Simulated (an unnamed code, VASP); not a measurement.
Two plane-wave programs on BeTe

POSCAR

```
BeTe
1.0
    0.0000000000      2.6871924460      2.9308310144
    2.6871924460      0.0000000000      2.9308310144
    2.6871924460      2.6871924460      0.0000000000
Be Te
1 1
Direct
    0.0000000000      0.0000000000      0.0000000000
    0.2500000000      0.2500000000      0.2500000000
```

The input INCAR.step1:

```
PREC     = Accurate       # precision mode
ENCUT    = 520            # plane-wave cutoff, eV
ISMEAR   = 0              # smearing method
SIGMA    = 0.01           # smearing width, eV
LREAL    = False          # projectors in reciprocal space
LASPH    = True           # aspherical terms in the spheres
NELM     = 80             # most SCF steps
NBANDS   = 11             # bands
GGA      = PE             # functional
ALGO     = Normal         # electronic algorithm
EDIFF    = 1E-4           # SCF threshold, eV
LWAVE    = True           # write WAVECAR
LCHARG   = False          # write CHGCAR
```

Contents of INCAR.step2:

```
PREC     = Accurate       # precision mode
ENCUT    = 520            # plane-wave cutoff, eV
EDIFF    = 1E-6           # SCF threshold, eV
ISMEAR   = 0              # smearing method
SIGMA    = 0.01           # smearing width, eV
LREAL    = False          # projectors in reciprocal space
LASPH    = True           # aspherical terms in the spheres
NELM     = 80             # most SCF steps
ALGO     = Normal         # electronic algorithm
ISIF     = 2              # what is computed and relaxed
LWAVE    = False          # write WAVECAR
LCHARG   = False          # write CHGCAR
METAGGA  = R2SCAN         # meta-GGA
LMIXTAU  = True         
NBANDS   = 11             # bands
ISTART   = 1
```

The input KPOINTS:

```
regular mesh
0
Gamma
  8 8 8
```

Input for the unnamed code:

```yaml
crystal:
  lattice:
    - [0.0, 2.687192446, 2.9308310144]
    - [2.687192446, 0.0, 2.9308310144]
    - [2.687192446, 2.687192446, 0.0]
  atoms:
    - { symbol: Be, position: [0.0, 0.0, 0.0] }
    - { symbol: Te, position: [0.25, 0.25, 0.25] }
kpoints:
  mp_grid: { grid: [8, 8, 8] }
  band_path:
    path:
      - [0.0, 0.0, 0.0]
      - [-0.5, -0.5, 0.0]
      - [-0.375, -0.375, 0.25]
      - [-0.375, 0.0, 0.375]
      - [0.0, 0.0, 0.5]
      - [-0.5, -0.25, 0.25]
      - [0.0, 0.5, 0.5]
    npoints: 1
hamiltonian:
  xc: r2scan
scf:
  occupations: { method: fixed }
  n_extra_bands: 4
output:
  forces: true
  stress: true
  eigenvalues: true
  write_density: true
  write_potential: true
  elf: true
  volumetric_format: npy
```

Change from the starting cell: epitaxial_xy strain -5.0%.

Alike in both runs: task single point; functional r2SCAN; k mesh 8 × 8 × 8; no spin polarisation.

```csv
,VASP,unnamed code
version,VASP 6.6.1,unnamed code
potentials or method,"VASP PAW PBE potentials, release 64 (Be, Te)","plane waves, PAW"
plane-wave cutoff (eV),520,500
occupations,"gaussian, width 0.01 eV",fixed
valence electrons in the cell,8,18
```

The unnamed code gave:

| Quantity | Value |
| --- | --- |
| gap on the k mesh at the Fermi level (eV) | 1.81 |
| pressure (GPa) | 4.5 |
| traceless stress, the component that is largest in VASP (GPa) | -4.51 |

Task: Estimate VASP's values.

Result: gap on the k mesh at the Fermi level (eV): 1.80; pressure (GPa): 4.8; traceless stress, the component that is largest in VASP (GPa): -4.49.

VASP's potentials were made for PBE, not for r2SCAN. VASP's potentials hold 8 valence electrons a cell and the unnamed code's 18, so a difference there can come from the potentials and not from the codes.

Spin-orbit coupling is off throughout.

Cost of the runs:

|  | unnamed code | VASP |
| --- | --- | --- |
| wall time | 6.5 s | not given |
| run on | 2 threads | 1 core |
| processor | Intel Xeon Platinum 8175M (Skylake/Cascade Lake) | Intel Xeon 6975P-C (Granite Rapids) |
| launch command | `dft run input.yaml --threads 2 --pin off --max-ram 2211MiB --backend cpu --events-out ev --progress --plain --runs-dir out` | `mpirun -np 1 vasp_std > vasp.out` |

Each run was timed once on a host shared with other jobs, which can slow it. A run may also have computed things that aren't shown. The unnamed code was a development build. These times show the scale of the cost.
